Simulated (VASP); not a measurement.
# CeAg2Rh2 (I4/mmm) in VASP: single point with PBEsol

Aim: the single point of CeAg2Rh2 with PBEsol.

Everything below comes from runs of VASP 6.6.1. Logs are shortened: lines on timing, memory, paths and dates and some standing lists are left out, and cuts for length are marked.

## 1. The cell of the first run

The structure is tetragonal, space group I4/mmm (No. 139). The conventional cell has a = 4.141 Å, b = 4.141 Å, c = 10.374 Å, α = 90.00°, β = 90.00°, γ = 90.00°. Within 3.2 Å of Rh (site symmetry 4mm) lie 4 Ag at 2.46 Å and 1 Rh at 2.53 Å and 4 Ce at 3.19 Å. Within 4.2 Å of Ce (site symmetry 4/mmm) lie 10 Rh at 3.19 to 3.92 Å and 8 Ag at 3.32 Å and 4 Ce at 4.14 Å. Ag (site symmetry -4m2) has 4 Rh at 2.46 Å and 4 Ag at 2.93 Å and 4 Ce at 3.32 Å within 3.4 Å.

## 2. Single point, PBEsol

Contents of INCAR:

```
SYSTEM = CeAg2Rh2
  PREC = Accurate
  ENCUT = 500
  EDIFF = 1E-6
  ISMEAR = -1
  SIGMA = 0.1
  LREAL = .FALSE.
  LASPH = .TRUE.
  NELM = 200
  ALGO = Normal
  ISIF = 2
  LWAVE = .FALSE.
  LCHARG = .TRUE.
  GGA = PS
  LELF = .TRUE.
  LVHAR = .TRUE.
  NBANDS = 40
  GGA_COMPAT = .FALSE.
  LMAXMIX = 6
```

Contents of KPOINTS:

```
Automatic mesh
0
G
  6 6 6
  0 0 0
```

Contents of POSCAR:

```
CeAg2Rh2
1.0
    0.0000000000      4.1409970000      0.0000000000
    4.1409970000      0.0000000000      0.0000000000
    2.0704980000      2.0704980000     -5.1872150000
Rh Ce Ag
2 1 2
Direct
    0.3780000000      0.3780000000      0.2440000000
    0.6220000000      0.6220000000      0.7560000000
    0.0000000000      0.0000000000      0.0000000000
    0.7500000000      0.2500000000      0.5000000000
    0.2500000000      0.7500000000      0.5000000000
```

Potentials or basis: VASP PAW PBE potentials, release 64 (Rh_pv, Ce, Ag).

Started as:

```
> cat potpaw_PBE.64/Rh_pv/POTCAR potpaw_PBE.64/Ce/POTCAR potpaw_PBE.64/Ag/POTCAR > POTCAR
> mpirun -np 1 vasp_std > vasp.out
```

OUTCAR:

```text
SYSTEM = CeAg2Rh2
   PREC = Accurate
   ENCUT = 500
   EDIFF = 1E-6
   ISMEAR = -1
   LREAL = .FALSE.
   LASPH = .TRUE.
   NELM = 200
   ISIF = 2
   GGA = PS

 ion  position               nearest neighbor table
   1  0.378  0.378  0.244-   4 2.46   5 2.46   5 2.46   4 2.46   2 2.53   3 3.19   3 3.19   3 3.19
                             3 3.19
   2  0.622  0.622  0.756-   4 2.46   5 2.46   5 2.46   4 2.46   1 2.53   3 3.19   3 3.19   3 3.19
                             3 3.19
   3  0.000  0.000  0.000-   1 3.19   2 3.19   2 3.19   2 3.19   1 3.19   1 3.19   2 3.19   1 3.19
                             5 3.32   4 3.32   5 3.32   4 3.32   4 3.32   5 3.32   5 3.32   4 3.32
   4  0.750  0.250  0.500-   1 2.46   2 2.46   1 2.46   2 2.46   5 2.93   5 2.93   5 2.93   5 2.93
                             3 3.32   3 3.32   3 3.32   3 3.32
   5  0.250  0.750  0.500-   1 2.46   2 2.46   1 2.46   2 2.46   4 2.93   4 2.93   4 2.93   4 2.93
                             3 3.32   3 3.32   3 3.32   3 3.32

  LATTYP: Found a body centered tetragonal cell.
 ALAT       =     4.1409970000
 C/A-ratio  =     2.5052976373

  Lattice vectors:

 A1 = (  -2.0704980000,   2.0704990000,   5.1872150000)
 A2 = (   2.0704990000,  -2.0704980000,   5.1872150000)
 A3 = (   2.0704980000,   2.0704980000,  -5.1872150000)

Analysis of symmetry for initial positions (statically):
=====================================================================
 Subroutine PRICEL returns:
 Original cell was already a primitive cell.

 Routine SETGRP: Setting up the symmetry group for a
 body centered tetragonal supercell.

 Subroutine GETGRP returns: Found 16 space group operations
 (whereof 16 operations were pure point group operations)
 out of a pool of 16 trial point group operations.

The static configuration has the point symmetry D_4h.

Analysis of symmetry for dynamics (positions and initial velocities):
=====================================================================
 Subroutine PRICEL returns:
 Original cell was already a primitive cell.

 Routine SETGRP: Setting up the symmetry group for a
 body centered tetragonal supercell.

 Subroutine GETGRP returns: Found 16 space group operations
 (whereof 16 operations were pure point group operations)
 out of a pool of 16 trial point group operations.

The dynamic configuration has the point symmetry D_4h.

 Subroutine INISYM returns: Found 16 space group operations
 (whereof 16 operations are pure point group operations),
 and found     1 'primitive' translations

----------------------------------------------------------------------------------------

                                     Primitive cell

  volume of cell :      88.9496

  direct lattice vectors                    reciprocal lattice vectors
     0.000000000  4.140997000  0.000000000     0.000000000  0.241487738  0.096390815
     4.140997000  0.000000000  0.000000000     0.241487738  0.000000000  0.096390815
     2.070498000  2.070498000 -5.187215000     0.000000000  0.000000000 -0.192781676

  length of vectors
     4.140997000  4.140997000  5.956603344     0.260014455  0.260014455  0.192781676

  position of ions in fractional coordinates (direct lattice)
     0.378000000  0.378000000  0.244000000
     0.622000000  0.622000000  0.756000000
     0.000000000  0.000000000  0.000000000
     0.750000000  0.250000000  0.500000000
     0.250000000  0.750000000  0.500000000

  ion indices of the primitive-cell ions
   primitive index   ion index
                 1           1
                 2           2
                 3           3
                 4           4
                 5           5

----------------------------------------------------------------------------------------

 KPOINTS: Automatic mesh

Automatic generation of k-mesh.
 Grid dimensions read from file:
 generate k-points for:    6    6    6

 Generating k-lattice:

  Cartesian coordinates                     Fractional coordinates (reciprocal lattice)
     0.000000000  0.040247956  0.016065136     0.166666667  0.000000000  0.000000000
     0.040247956  0.000000000  0.016065136     0.000000000  0.166666667  0.000000000
     0.000000000  0.000000000 -0.032130279     0.000000000  0.000000000  0.166666667

  Length of vectors
     0.043335743  0.043335743  0.032130279

  Shift w.r.t. Gamma in fractional coordinates (k-lattice)
     0.000000000  0.000000000  0.000000000

 Subroutine IBZKPT returns following result:
 ===========================================

 Found     30 irreducible k-points:

 Following reciprocal coordinates:
            Coordinates               Weight
  0.000000  0.000000  0.000000      1.000000
  0.166667  0.000000 -0.000000      8.000000
  0.333333  0.000000  0.000000      8.000000
  0.500000  0.000000  0.000000      4.000000
  0.166667  0.166667 -0.000000      8.000000
  0.333333  0.166667 -0.000000     16.000000
[... 16 lines left out ...]
 -0.333333 -0.333333  0.166667      4.000000
 -0.166667 -0.333333  0.166667     16.000000
 [... further k-points ...]
   k-points           NKPTS =     30   k-points in BZ     NKDIM =     30   number of bands    NBANDS=     40
   number of dos      NEDOS =    301   number of ions     NIONS =      5
   total plane-waves  NPLWV =  43200
   dimension x,y,z NGX =    30 NGY =   30 NGZ =   48
   dimension x,y,z NGXF=    60 NGYF=   60 NGZF=   96
   ions per type =               2   1   2
   NGX,Y,Z   is equivalent  to a cutoff of  12.04, 12.04, 13.40 a.u.
   NGXF,Y,Z  is equivalent  to a cutoff of  24.09, 24.09, 26.79 a.u.
 SYSTEM =  CeAg2Rh2
   PREC   = accura    normal or accurate (medium, high low for compatibility)
   ISTART =      0    job   : 0-new  1-cont  2-samecut
   ICHARG =      2    charge: 1-file 2-atom 10-const
   ISPIN  =      1    spin polarized calculation?
   LNONCOLLINEAR =      F non collinear calculations
   LSORBIT =      F    spin-orbit coupling
   LASPH  =      T    aspherical Exc in radial PAW
   ENCUT  =  500.0 eV  36.75 Ry    6.06 a.u.   7.55  7.55 10.86*2*pi/ulx,y,z
   NELM   =    200;   NELMIN=  2; NELMDL= -5     # of ELM steps
   EDIFF  = 0.1E-05   stopping-criterion for ELM
   LREAL  =      F    real-space projection
   EDIFFG = 0.1E-04   stopping-criterion for IOM
   NSW    =      0    number of steps for IOM
   IBRION =     -1    ionic relax: 0-MD 1-quasi-New 2-CG
   NFREE  =      0    steps in history (QN), initial steepest desc. (CG)
   ISIF   =      2    stress and relaxation
   ISYM   =      2    0-nonsym 1-usesym 2-fastsym
   POTIM  = 0.5000    time-step for ionic-motion
   TEBEG  =    0.0;   TEEND  =   0.0 temperature during run
   PSTRESS=    0.0 pullay stress
   NELECT =      64.0000    total number of electrons
   NUPDOWN=      -1.0000    fix difference up-down
   EMIN   =  10.00;   EMAX   =-10.00  energy-range for DOS
   EFERMI =   0.00;   METHOD = LEGACY
   ISMEAR =    -1;   SIGMA  =   0.10  broadening in eV -4-tet -1-fermi 0-gaus
   EFERMI_NEDOS =   21; number of points for ismear=-14 and -15
   IALGO  =     38    algorithm
   IMIX   =      4    mixing-type and parameters
     AMIX     =   0.40;   BMIX     =  1.00
     AMIX_MAG =   1.60;   BMIX_MAG =  1.00
  volume/ion in A,a.u.               =      17.79       120.05
  Fermi-wavevector in a.u.,A,eV,Ry     =   1.466966  2.772164 29.279602  2.151990
  Thomas-Fermi vector in A             =   2.582641
   LORBIT       =      0    0 simple, 1 ext, 2 COOP (PROOUT), +10 PAW based schemes
   GGA     = PS    functional components
   LHFCALC =     F    Hartree Fock is set to
   AEXX    =    0.0000 exact exchange contribution
   IVDW    =     0    specifies the selected vdW correction
   LEPSILON=     F    determine dielectric tensor
   LRPA    =     F    only Hartree local field effects (RPA)
 non-spin polarized calculation
  energy-cutoff  :      500.00
  volume of cell :       88.95
 maximum number of plane-waves:      2290
   NGX = 15   NGY = 15   NGZ = 21

 number of electron      63.9999990 magnetization

 Free energy of the ion-electron system (eV)
  ---------------------------------------------------
  ext. energy  EPLUGINS =         0.00000000
  ---------------------------------------------------
  free energy    TOTEN  =       -28.29060548 eV

  energy without entropy =      -28.03922515  energy(sigma->0) =      -28.16491532

 E-fermi :   9.5631     XC(G=0): -12.5475

 val. band max:        9.5562616815   @ k =  -0.1667  -0.3333   0.1667
 cond. band min:       9.5811870493   @ k =   0.5000   0.5000   0.1667
 fundamental gap:      0.0249253678
 Fermi energy:         9.5630944746

 k-point     1 :       0.0000    0.0000    0.0000
  band No.  band energies     occupation
      1     -36.6224      2.00000
      2     -36.2911      2.00000
      3     -36.2911      2.00000
      4     -36.2730      2.00000
      5     -36.2530      2.00000
      6     -36.2530      2.00000
[... 32 lines left out ...]
     39      10.2450      0.00218
     40      11.0319      0.00000

 k-point     2 :       0.1667    0.0000   -0.0000
  band No.  band energies     occupation
      1     -36.6215      2.00000
      2     -36.2919      2.00000
      3     -36.2910      2.00000
      4     -36.2730      2.00000
      5     -36.2538      2.00000
      6     -36.2531      2.00000
[... 32 lines left out ...]
     39      10.1328      0.00669
     40      10.8291      0.00001

 k-point     3 :       0.3333    0.0000    0.0000
  band No.  band energies     occupation
      1     -36.6199      2.00000
      2     -36.2934      2.00000
      3     -36.2908      2.00000
      4     -36.2730      2.00000
      5     -36.2553      2.00000
      6     -36.2532      2.00000
[... 32 lines left out ...]
     39      10.3292      0.00094
     40      10.5806      0.00008

 k-point     4 :       0.5000    0.0000    0.0000
  band No.  band energies     occupation
      1     -36.6190      2.00000
      2     -36.2942      2.00000
      3     -36.2907      2.00000
      4     -36.2730      2.00000
      5     -36.2561      2.00000
      6     -36.2533      2.00000
[... 32 lines left out ...]
     39      10.1505      0.00561
     40      10.6496      0.00004
[... 772 lines left out ...]
     39      10.0672      0.01285
     40      10.2272      0.00261

 k-point    23 :      -0.3333   -0.3333    0.1667
  band No.  band energies     occupation
      1     -36.6178      2.00000
      2     -36.2947      2.00000
      3     -36.2913      2.00000
      4     -36.2729      2.00000
      5     -36.2570      2.00000
      6     -36.2536      2.00000
[... 32 lines left out ...]
     39      10.0813      0.01117
     40      10.1551      0.00535

 k-point    24 :      -0.1667   -0.3333    0.1667
  band No.  band energies     occupation
      1     -36.6185      2.00000
      2     -36.2934      2.00000
      3     -36.2910      2.00000
      4     -36.2739      2.00000
      5     -36.2558      2.00000
      6     -36.2537      2.00000
[... 32 lines left out ...]
     39      10.1231      0.00737
     40      10.1554      0.00534

 [... further k-points ...]
[... 5 lines left out ...]
  --------------------------------------------------------------------------------------
  -------------------------------------------------------------------------------------
  Total        9.4062028      9.4062028      7.9696737      0.0000000      0.0000008      0.0000008
  in kB      169.4263057    169.4263057    143.5512707      0.0000000      0.0000138      0.0000138
  external PRESSURE =     160.8012941 kB  Pullay stress =       0.0000000 kB

 VOLUME and BASIS-vectors are now :
 -----------------------------------------------------------------------------
  energy-cutoff  :      500.00
  volume of cell :       88.95
      direct lattice vectors                 reciprocal lattice vectors
     0.000000000  4.140997000  0.000000000     0.000000000  0.241487738  0.096390815
     4.140997000  0.000000000  0.000000000     0.241487738  0.000000000  0.096390815
     2.070498000  2.070498000 -5.187215000     0.000000000  0.000000000 -0.192781676

 POSITION                                       TOTAL-FORCE (eV/Angst)
 -----------------------------------------------------------------------------------
      2.07050      2.07050     -1.26568         0.000000      0.000000      4.483376
      4.14100      4.14100     -3.92153        -0.000000     -0.000000     -4.483376
      0.00000      0.00000      0.00000         0.000000     -0.000000      0.000000
      2.07050      4.14100     -2.59361         0.000000      0.000000      0.000000
      4.14100      2.07050     -2.59361        -0.000000     -0.000000      0.000000
 -----------------------------------------------------------------------------------
    total drift:                                0.000000      0.000000      0.000000

  FREE ENERGIE OF THE ION-ELECTRON SYSTEM (eV)
  ---------------------------------------------------
  free  energy   TOTEN  =       -28.2906054847 eV

  energy  without entropy=      -28.0392251532  energy(sigma->0) =      -28.16491532
```

It took 6.5 min on 1 thread of Intel Xeon 8481C, shared host; peak memory 0.27 GiB.

Results:

```yaml
Free_energy: -28.2906 eV
Pressure: 16.1 GPa
Largest_force: 4.483 eV/Å
Band_gap_on_the_k_mesh: zero (bands 32 and 33 overlap by 0.26 eV)
```

Forces in eV/Å, atoms in the order of the input:
```
Rh   0.000  0.000  4.483
Rh   0.000  0.000 -4.483
Ce   0.000  0.000  0.000
Ag   0.000  0.000  0.000
Ag   0.000  0.000  0.000
```

Stress tensor (GPa, compression positive):
```
16.94  0.00  0.00
 0.00 16.94  0.00
 0.00  0.00 14.36
```

Caveat: the cell stands under pressure; the PAW data sets were made with another functional, which shifts forces and pressure a little; spin-orbit coupling is left out, which moves the levels of the heavy elements; semilocal functionals describe open f shells poorly, which spoils levels, moments and volumes.

The gap in the log of VASP goes by the Fermi energy; the results here count the filled bands.